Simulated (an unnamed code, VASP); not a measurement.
One calculation of EuO, two programs

The input INCAR:

```
SYSTEM = EuO
PREC = Accurate
ENCUT = 600
EDIFF = 1E-6
ISMEAR = 0
SIGMA = 0.05
LREAL = .FALSE.
LASPH = .TRUE.
NELM = 200
ALGO = Normal
ISIF = 2
LWAVE = .FALSE.
LCHARG = .FALSE.
ISPIN = 2
MAGMOM = 7 -7 0 0
LORBIT = 11
LMAXMIX = 6
GGA = PE
NBANDS = 35
GGA_COMPAT = .FALSE.
```

KPOINTS

```
regular mesh
0
G
  8 8 6
  0 0 0
```

The input POSCAR:

```
EuO
1.0
    0.0000000000      2.5302957811     -2.5302957811
    0.0000000000      2.5302957811      2.5302957811
    5.0605915622      0.0000000000      0.0000000000
Eu O
2 2
Direct
    0.0000000000      0.0000000000      0.0000000000
    0.5000000000      0.5000000000      0.5000000000
    0.0000000000      1.0000000000      0.5000000000
    0.5000000000      1.5000000000      1.0000000000
```

Input for the unnamed code:

```yaml
crystal:
  lattice:
    - [0.0, 2.5302957811, -2.5302957811]
    - [0.0, 2.5302957811, 2.5302957811]
    - [5.0605915622, 0.0, 0.0]
  atoms:
    - { symbol: Eu, position: [0.0, 0.0, 0.0], spin: 7.0 }
    - { symbol: O, position: [0.0, 1.0, 0.5] }
    - { symbol: Eu, position: [0.5, 0.5, 0.5], spin: -7.0 }
    - { symbol: O, position: [0.5, 1.5, 1.0] }
basis:
  ecutwfc: 420
  ecutrho_ratio: 4
kpoints:
  mp_grid: { grid: [8, 8, 6] }
hamiltonian:
  xc: pbe
scf:
  occupations: { method: gaussian, width: 0.05 }
  lower_state_search: "off"
output:
  forces: true
  stress: true
  eigenvalues: true
  populations: true
magnetization:
  spin_polarized: true
```

Alike in both runs: task single point; functional PBE; k mesh 8 × 8 × 6; occupations gaussian, width 0.05 eV; collinear spin.

|  | VASP | unnamed code |
| --- | --- | --- |
| version | VASP 6.6.1 | unnamed code |
| potentials or method | VASP PAW PBE potentials, release 64 (Eu, O) | scalar-relativistic, plane waves, PAW |
| plane-wave cutoff (eV) | 600 | 420 |
| valence electrons in the cell | 46 | 46 |

|  | VASP | unnamed code | unnamed code less VASP |
| --- | --- | --- | --- |
| gap on the k mesh at the Fermi level (eV) | none | none | - |
| pressure (GPa) | -0.8 | -0.4 | +0.36 |
| net moment per atom (μB) | 0.00 | 0.00 | 0.000 |
| size of the moment on the site where the two differ most (μB) | 6.47 | 6.52 | +0.043 |

Site moments also hang on the region over which each program counts them. A gap of «none» marks a metal or a gap that the smearing closes.

Neither program's run includes spin-orbit coupling.

Time and hardware:

- unnamed code: 17 s of wall time on 2 threads of an Arm Neoverse N1, started by `dft run input.yaml --threads 2 --pin off --max-ram 5120MiB --backend cpu --events-out ev --progress --plain --runs-dir out`.

Each run was timed once on a shared host, so it is rough. A time includes anything else that the run computed. The unnamed code was a development build. These times show the scale of the cost.
